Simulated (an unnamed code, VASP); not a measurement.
## MgO in VASP and in the unnamed code

```xyz
2
Lattice="-0.0345 2.0677 2.0677 2.0677 -0.0345 2.0677 2.0677 2.0677 -0.0345" Properties=species:S:1:pos:R:3 pbc="T T T"
Mg    0.0000    0.0000    0.0000
O     2.0505    2.0505    2.0505
```

Change from the starting cell: shear_111 strain -2.5%.

Alike in both runs: task single point; functional r2SCAN; k mesh 10 × 10 × 10; no spin polarisation.

```csv
,VASP,unnamed code
version,VASP 6.6.1,unnamed code
potentials or method,"VASP PAW PBE potentials, release 64 (Mg_sv, O)","plane waves, PAW"
plane-wave cutoff (eV),920,500
occupations,"gaussian, width 0.01 eV",fixed
valence electrons in the cell,16,16
```

The unnamed code gave:

| Quantity | Value |
| --- | --- |
| gap on the k mesh at the Fermi level (eV) | 5.81 |
| pressure (GPa) | 4.4 |
| traceless stress, the component that is largest in VASP (GPa) | 2.57 |

Question: Which values does VASP return?

Answer: gap on the k mesh at the Fermi level (eV): 5.82; pressure (GPa): 4.9; traceless stress, the component that is largest in VASP (GPa): 2.56.

VASP's potentials were made for PBE, not for r2SCAN.
